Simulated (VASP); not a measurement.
# Zr3PdSe4 (P-43m) in VASP: further runs

The runs below take Zr3PdSe4 through single point, with PBE.

Everything below comes from runs of VASP 6.6.1. Logs are shortened: lines on timing, memory, paths and dates and some standing lists are left out, and cuts for length are marked.

### Step 1. The cell of the first run

Symmetry: P-43m, No. 215, cubic system. Conventional cell: a = 5.979 Å, b = 5.979 Å, c = 5.979 Å, α = 90.00°, β = 90.00°, γ = 90.00°. Within 3.5 Å of Zr (site symmetry -42m) lie 4 Se at 2.62 Å. Pd (site symmetry -43m) has 4 Se at 2.50 Å within 3.3 Å. Se (site symmetry 3m) has 1 Pd at 2.50 Å and 3 Zr at 2.62 Å within 3.3 Å.

The cell was generated, and may not be a known phase.

### Step 2. Single point, PBE

Contents of INCAR:

```
SYSTEM = Zr3PdSe4
PREC     = Accurate       ! precision mode
ENCUT    = 500            ! plane-wave cutoff, eV
EDIFF    = 1E-6           ! SCF threshold, eV
ISMEAR   = 0              ! smearing method
SIGMA    = 0.15           ! smearing width, eV
LREAL    = .FALSE.        ! projectors in reciprocal space
LASPH    = .TRUE.         ! aspherical terms in the spheres
NELM     = 120            ! most SCF steps
ALGO     = Normal         ! electronic algorithm
ISIF     = 2              ! what is computed and relaxed
LWAVE    = .FALSE.        ! write WAVECAR
LCHARG   = .TRUE.         ! write CHGCAR
GGA      = PE             ! functional
LELF     = .TRUE.         ! ELF
LVHAR    = .TRUE.       
NBANDS   = 45             ! bands
GGA_COMPAT= .FALSE.
```

Contents of KPOINTS:

```
Automatic mesh
0
G
  2 2 2
  0 0 0
```

Contents of POSCAR:

```
Zr3PdSe4
1.0
    5.9794487988      0.0000000000      0.0000000000
    0.0000000000      5.9794487988      0.0000000000
    0.0000000000      0.0000000000      5.9794487988
Zr Pd Se
3 1 4
Direct
    0.0000000000      0.5000000000      0.5000000000
    0.5000000000      0.5000000000      0.0000000000
    0.5000000000      0.0000000000      0.5000000000
    0.0000000000      0.0000000000      0.0000000000
    0.7583793412      0.7583793412      0.2416206588
    0.7583793412      0.2416206588      0.7583793412
    0.2416206588      0.7583793412      0.7583793412
    0.2416206588      0.2416206588      0.2416206588
```

Potentials or basis: VASP PAW PBE potentials, release 64 (Zr_sv, Pd, Se).

Command:

```bash
$ cat potpaw_PBE.64/Zr_sv/POTCAR potpaw_PBE.64/Pd/POTCAR potpaw_PBE.64/Se/POTCAR > POTCAR
$ mpirun -np 1 vasp_std > vasp.out
```

OUTCAR:

```text
SYSTEM = Zr3PdSe4
   PREC = Accurate
   ENCUT = 500
   EDIFF = 1E-6
   ISMEAR = 0
   LREAL = .FALSE.
   LASPH = .TRUE.
   NELM = 120
   ISIF = 2
   GGA = PE

 ion  position               nearest neighbor table
   1  0.000  0.500  0.500-   5 2.62   6 2.62   7 2.62   8 2.62
   2  0.500  0.500  0.000-   5 2.62   6 2.62   7 2.62   8 2.62
   3  0.500  0.000  0.500-   5 2.62   6 2.62   7 2.62   8 2.62
   4  0.000  0.000  0.000-   5 2.50   6 2.50   7 2.50   8 2.50
   5  0.758  0.758  0.242-   4 2.50   3 2.62   1 2.62   2 2.62
   6  0.758  0.242  0.758-   4 2.50   3 2.62   1 2.62   2 2.62
   7  0.242  0.758  0.758-   4 2.50   3 2.62   1 2.62   2 2.62
   8  0.242  0.242  0.242-   4 2.50   3 2.62   1 2.62   2 2.62

  LATTYP: Found a simple cubic cell.
 ALAT       =     5.9794487988

  Lattice vectors:

 A1 = (   5.9794487988,   0.0000000000,   0.0000000000)
 A2 = (   0.0000000000,   5.9794487988,   0.0000000000)
 A3 = (   0.0000000000,   0.0000000000,   5.9794487988)

Analysis of symmetry for initial positions (statically):
=====================================================================
 Subroutine PRICEL returns:
 Original cell was already a primitive cell.

 Routine SETGRP: Setting up the symmetry group for a
 simple cubic supercell.

 Subroutine GETGRP returns: Found 24 space group operations
 (whereof 24 operations were pure point group operations)
 out of a pool of 48 trial point group operations.

The static configuration has the point symmetry T_d .

Analysis of symmetry for dynamics (positions and initial velocities):
=====================================================================
 Subroutine PRICEL returns:
 Original cell was already a primitive cell.

 Routine SETGRP: Setting up the symmetry group for a
 simple cubic supercell.

 Subroutine GETGRP returns: Found 24 space group operations
 (whereof 24 operations were pure point group operations)
 out of a pool of 48 trial point group operations.

The dynamic configuration has the point symmetry T_d .

 Subroutine INISYM returns: Found 24 space group operations
 (whereof 24 operations are pure point group operations),
 and found     1 'primitive' translations

----------------------------------------------------------------------------------------

                                     Primitive cell

  volume of cell :     213.7881

  direct lattice vectors                    reciprocal lattice vectors
     5.979448799  0.000000000  0.000000000     0.167239495  0.000000000  0.000000000
     0.000000000  5.979448799  0.000000000     0.000000000  0.167239495  0.000000000
     0.000000000  0.000000000  5.979448799     0.000000000  0.000000000  0.167239495

  length of vectors
     5.979448799  5.979448799  5.979448799     0.167239495  0.167239495  0.167239495

  position of ions in fractional coordinates (direct lattice)
     0.000000000  0.500000000  0.500000000
     0.500000000  0.500000000  0.000000000
     0.500000000  0.000000000  0.500000000
     0.000000000  0.000000000  0.000000000
     0.758379341  0.758379341  0.241620659
     0.758379341  0.241620659  0.758379341
     0.241620659  0.758379341  0.758379341
     0.241620659  0.241620659  0.241620659

  ion indices of the primitive-cell ions
   primitive index   ion index
                 1           1
                 2           2
                 3           3
                 4           4
                 5           5
                 6           6
                 7           7
                 8           8

----------------------------------------------------------------------------------------

 KPOINTS: Automatic mesh

Automatic generation of k-mesh.
 Grid dimensions read from file:
 generate k-points for:    2    2    2

 Generating k-lattice:

  Cartesian coordinates                     Fractional coordinates (reciprocal lattice)
     0.083619748  0.000000000  0.000000000     0.500000000  0.000000000  0.000000000
     0.000000000  0.083619748  0.000000000     0.000000000  0.500000000  0.000000000
     0.000000000  0.000000000  0.083619748     0.000000000  0.000000000  0.500000000

  Length of vectors
     0.083619748  0.083619748  0.083619748

  Shift w.r.t. Gamma in fractional coordinates (k-lattice)
     0.000000000  0.000000000  0.000000000

 Subroutine IBZKPT returns following result:
 ===========================================

 Found      4 irreducible k-points:

 Following reciprocal coordinates:
            Coordinates               Weight
  0.000000  0.000000  0.000000      1.000000
  0.500000  0.000000  0.000000      3.000000
  0.500000  0.500000  0.000000      3.000000
  0.500000  0.500000  0.500000      1.000000
   k-points           NKPTS =      4   k-points in BZ     NKDIM =      4   number of bands    NBANDS=     45
   number of dos      NEDOS =    301   number of ions     NIONS =      8
   total plane-waves  NPLWV = 110592
   dimension x,y,z NGX =    48 NGY =   48 NGZ =   48
   dimension x,y,z NGXF=    96 NGYF=   96 NGZF=   96
   ions per type =               3   1   4
   NGX,Y,Z   is equivalent  to a cutoff of  13.35, 13.35, 13.35 a.u.
   NGXF,Y,Z  is equivalent  to a cutoff of  26.69, 26.69, 26.69 a.u.
 SYSTEM =  Zr3PdSe4
   PREC   = accura    normal or accurate (medium, high low for compatibility)
   ISTART =      0    job   : 0-new  1-cont  2-samecut
   ICHARG =      2    charge: 1-file 2-atom 10-const
   ISPIN  =      1    spin polarized calculation?
   LNONCOLLINEAR =      F non collinear calculations
   LSORBIT =      F    spin-orbit coupling
   LASPH  =      T    aspherical Exc in radial PAW
   ENCUT  =  500.0 eV  36.75 Ry    6.06 a.u.  10.90 10.90 10.90*2*pi/ulx,y,z
   NELM   =    120;   NELMIN=  2; NELMDL= -5     # of ELM steps
   EDIFF  = 0.1E-05   stopping-criterion for ELM
   LREAL  =      F    real-space projection
   EDIFFG = 0.1E-04   stopping-criterion for IOM
   NSW    =      0    number of steps for IOM
   IBRION =     -1    ionic relax: 0-MD 1-quasi-New 2-CG
   NFREE  =      0    steps in history (QN), initial steepest desc. (CG)
   ISIF   =      2    stress and relaxation
   ISYM   =      2    0-nonsym 1-usesym 2-fastsym
   POTIM  = 0.5000    time-step for ionic-motion
   TEBEG  =    0.0;   TEEND  =   0.0 temperature during run
   PSTRESS=    0.0 pullay stress
   NELECT =      70.0000    total number of electrons
   NUPDOWN=      -1.0000    fix difference up-down
   EMIN   =  10.00;   EMAX   =-10.00  energy-range for DOS
   EFERMI =   0.00;   METHOD = LEGACY
   ISMEAR =     0;   SIGMA  =   0.15  broadening in eV -4-tet -1-fermi 0-gaus
   EFERMI_NEDOS =   21; number of points for ismear=-14 and -15
   IALGO  =     38    algorithm
   IMIX   =      4    mixing-type and parameters
     AMIX     =   0.40;   BMIX     =  1.00
     AMIX_MAG =   1.60;   BMIX_MAG =  1.00
  volume/ion in A,a.u.               =      26.72       180.34
  Fermi-wavevector in a.u.,A,eV,Ry     =   1.128357  2.132285 17.322782  1.273189
  Thomas-Fermi vector in A             =   2.265046
   LORBIT       =      0    0 simple, 1 ext, 2 COOP (PROOUT), +10 PAW based schemes
   GGA     = PE    functional components
   LHFCALC =     F    Hartree Fock is set to
   AEXX    =    0.0000 exact exchange contribution
   IVDW    =     0    specifies the selected vdW correction
   LEPSILON=     F    determine dielectric tensor
   LRPA    =     F    only Hartree local field effects (RPA)
 non-spin polarized calculation
 Gauss-broadening in eV      SIGMA  =   0.15
  energy-cutoff  :      500.00
  volume of cell :      213.79
 maximum number of plane-waves:      5520
 NGX is ok and might be reduce to    48

 number of electron      70.0000000 magnetization

 Free energy of the ion-electron system (eV)
  ---------------------------------------------------
  ext. energy  EPLUGINS =         0.00000000
  ---------------------------------------------------
  free energy    TOTEN  =       -49.86935603 eV

  energy without entropy =      -49.68100953  energy(sigma->0) =      -49.77518278

 E-fermi :   5.6700     XC(G=0):  -9.4357

 val. band max:        5.5806266452   @ k =   0.5000   0.0000   0.0000
 cond. band min:       5.6962030368   @ k =   0.5000   0.5000   0.0000
 fundamental gap:      0.1155763915
 Fermi energy:         5.6700135677

 k-point     1 :       0.0000    0.0000    0.0000
  band No.  band energies     occupation
      1     -44.3383      2.00000
      2     -44.3337      2.00000
      3     -44.3337      2.00000
      4     -22.4618      2.00000
      5     -22.4618      2.00000
      6     -22.4618      2.00000
[... 37 lines left out ...]
     44       7.1363      0.00000
     45       7.1363      0.00000

 k-point     2 :       0.5000    0.0000    0.0000
  band No.  band energies     occupation
      1     -44.3368      2.00000
      2     -44.3352      2.00000
      3     -44.3337      2.00000
      4     -22.4534      2.00000
      5     -22.4534      2.00000
      6     -22.4359      2.00000
[... 37 lines left out ...]
     44       8.0094      0.00000
     45       8.0655      0.00000

 k-point     3 :       0.5000    0.5000    0.0000
  band No.  band energies     occupation
      1     -44.3352      2.00000
      2     -44.3352      2.00000
      3     -44.3352      2.00000
      4     -22.4628      2.00000
      5     -22.4490      2.00000
      6     -22.4212      2.00000
[... 37 lines left out ...]
     44       7.9329      0.00000
     45       8.1177      0.00000

 k-point     4 :       0.5000    0.5000    0.5000
  band No.  band energies     occupation
      1     -44.3352      2.00000
      2     -44.3352      2.00000
      3     -44.3352      2.00000
      4     -22.4895      2.00000
      5     -22.4345      2.00000
      6     -22.4345      2.00000
[... 37 lines left out ...]
     44       7.9678      0.00000
     45       7.9689      0.00000

------------------------ aborting loop because EDIFF is reached ----------------------------------------

  FORCE on cell =-STRESS in cart. coord.  units (eV):
  Direction    XX          YY          ZZ          XY          YZ          ZX
  --------------------------------------------------------------------------------------
  -------------------------------------------------------------------------------------
  Total        0.2093490      0.2093490      0.2093490      0.0000000      0.0000000      0.0000000
  in kB        1.5689102      1.5689102      1.5689102      0.0000000      0.0000000      0.0000000
  external PRESSURE =       1.5689102 kB  Pullay stress =       0.0000000 kB

 VOLUME and BASIS-vectors are now :
 -----------------------------------------------------------------------------
  energy-cutoff  :      500.00
  volume of cell :      213.79
      direct lattice vectors                 reciprocal lattice vectors
     5.979448799  0.000000000  0.000000000     0.167239495  0.000000000  0.000000000
     0.000000000  5.979448799  0.000000000     0.000000000  0.167239495  0.000000000
     0.000000000  0.000000000  5.979448799     0.000000000  0.000000000  0.167239495

 POSITION                                       TOTAL-FORCE (eV/Angst)
 -----------------------------------------------------------------------------------
      0.00000      2.98972      2.98972        -0.000000      0.000000      0.000000
      2.98972      2.98972      0.00000        -0.000000      0.000000      0.000000
      2.98972      0.00000      2.98972        -0.000000      0.000000      0.000000
      0.00000      0.00000      0.00000        -0.000000      0.000000      0.000000
      4.53469      4.53469      1.44476        -0.003019     -0.003019      0.003019
      4.53469      1.44476      4.53469        -0.003019      0.003019     -0.003019
      1.44476      4.53469      4.53469         0.003019     -0.003019     -0.003019
      1.44476      1.44476      1.44476         0.003019      0.003019      0.003019
 -----------------------------------------------------------------------------------
    total drift:                               -0.000000     -0.000000     -0.000000

  FREE ENERGIE OF THE ION-ELECTRON SYSTEM (eV)
  ---------------------------------------------------
  free  energy   TOTEN  =       -49.8693560281 eV

  energy  without entropy=      -49.6810095320  energy(sigma->0) =      -49.77518278
```

It took 2.1 min on 1 thread of Intel Xeon 8481C, shared host; peak memory 0.34 GiB.

What came out:

- Free energy: -49.8694 eV
- Pressure: 0.2 GPa
- Largest force: 0.005 eV/Å
- Band gap on the k mesh: zero (bands 35 and 36 overlap by 0.78 eV)

Forces on the atoms (eV/Å):
```
Zr   0.000  0.000  0.000
Zr   0.000  0.000  0.000
Zr   0.000  0.000  0.000
Pd   0.000  0.000  0.000
Se  -0.003 -0.003  0.003
Se  -0.003  0.003 -0.003
Se   0.003 -0.003 -0.003
Se   0.003  0.003  0.003
```

Levels at points of the mesh, in eV from the Fermi level:
```csv
k point,band 30,band 31,band 32,band 33,band 34,band 35,band 36,band 37,band 38,band 39
"(0.00, 0.00, 0.00)",-2.33,-1.97,-1.97,-1.97,-0.27,-0.15,-0.15,-0.15,0.34,0.34
"(0.50, 0.00, 0.00)",-2.20,-2.11,-1.95,-1.95,-0.55,-0.09,0.07,0.07,0.23,0.69
"(0.50, 0.50, 0.00)",-2.16,-1.86,-1.52,-1.52,-0.10,0.03,0.03,0.12,0.71,0.71
"(0.50, 0.50, 0.50)",-2.20,-1.52,-1.52,-1.52,0.19,0.63,0.63,0.63,0.66,0.66
```

Caveat: the k points lie up to 0.53 Å⁻¹ apart, too coarse for converged energies and pressures of a metal.

### Step 3. Single point, PBE

This run uses another cell than the first one, of 25.16 Å³/atom.

Contents of INCAR:

```
SYSTEM = Zr3PdSe4
  PREC = Accurate
  ENCUT = 500
  EDIFF = 1E-6
  ISMEAR = 0
  SIGMA = 0.15
  LREAL = .FALSE.
  LASPH = .TRUE.
  NELM = 120
  ALGO = Normal
  ISIF = 2
  LWAVE = .FALSE.
  LCHARG = .FALSE.
  GGA = PE
  NBANDS = 45
  GGA_COMPAT = .FALSE.
```

Contents of KPOINTS:

```
regular mesh
0
G
  2 2 2
  0 0 0
```

Contents of POSCAR:

```
Zr3PdSe4
1.0
    5.8607186369      0.0000000000      0.0000000000
    0.0000000000      5.8607186369      0.0000000000
    0.0000000000      0.0000000000      5.8607186369
Zr Pd Se
3 1 4
Direct
    0.0000000000      0.0000000000      0.5000000000
    0.0000000000      0.5000000000      0.0000000000
    0.5000000000      0.0000000000      0.0000000000
    0.0000000000      0.0000000000      0.0000000000
    0.2768614382      0.2768614382      0.2768614382
    0.2768614382      0.7231385618      0.7231385618
    0.7231385618      0.2768614382      0.7231385618
    0.7231385618      0.7231385618      0.2768614382
```

Potentials or basis: VASP PAW PBE potentials, release 64 (Zr_sv, Pd, Se).

Command:

```bash
$ cat potpaw_PBE.64/Zr_sv/POTCAR potpaw_PBE.64/Pd/POTCAR potpaw_PBE.64/Se/POTCAR > POTCAR
$ mpirun -np 1 vasp_std > vasp.out
```

Run time: 100 s. Hardware: 1 thread of Intel Xeon (Emerald Rapids), shared host; peak memory 0.32 GiB.

Results (log left out):

| Property | Result |
| --- | --- |
| Free energy | -51.7978 eV |
| Pressure | -0.1 GPa |
| Largest force | 0.040 eV/Å |
| Band gap on the k mesh | zero (bands 35 and 36 overlap by 0.87 eV) |

Forces in eV/Å, atoms in the order of the input:
```
Zr   0.000  0.000  0.000
Zr   0.000  0.000  0.000
Zr   0.000  0.000  0.000
Pd   0.000  0.000  0.000
Se   0.023  0.023  0.023
Se   0.023 -0.023 -0.023
Se  -0.023  0.023 -0.023
Se  -0.023 -0.023  0.023
```

Levels at points of the mesh, in eV from the Fermi level:
```tsv
k point	band 33	band 34	band 35	band 36	band 37	band 38
(0.00, 0.00, 0.00)	-1.87	-0.90	-0.31	-0.31	-0.31	0.49
(0.50, 0.00, 0.00)	-2.46	-0.51	-0.40	-0.01	-0.01	0.52
(0.50, 0.50, 0.00)	-2.29	0.01	0.16	0.16	0.39	0.46
(0.50, 0.50, 0.50)	-2.47	-0.32	0.56	0.56	0.56	0.81
```

Caveat: the k points lie up to 0.54 Å⁻¹ apart, too coarse for converged energies and pressures of a metal.

The gap in the log of VASP goes by the Fermi energy; the results here count the filled bands.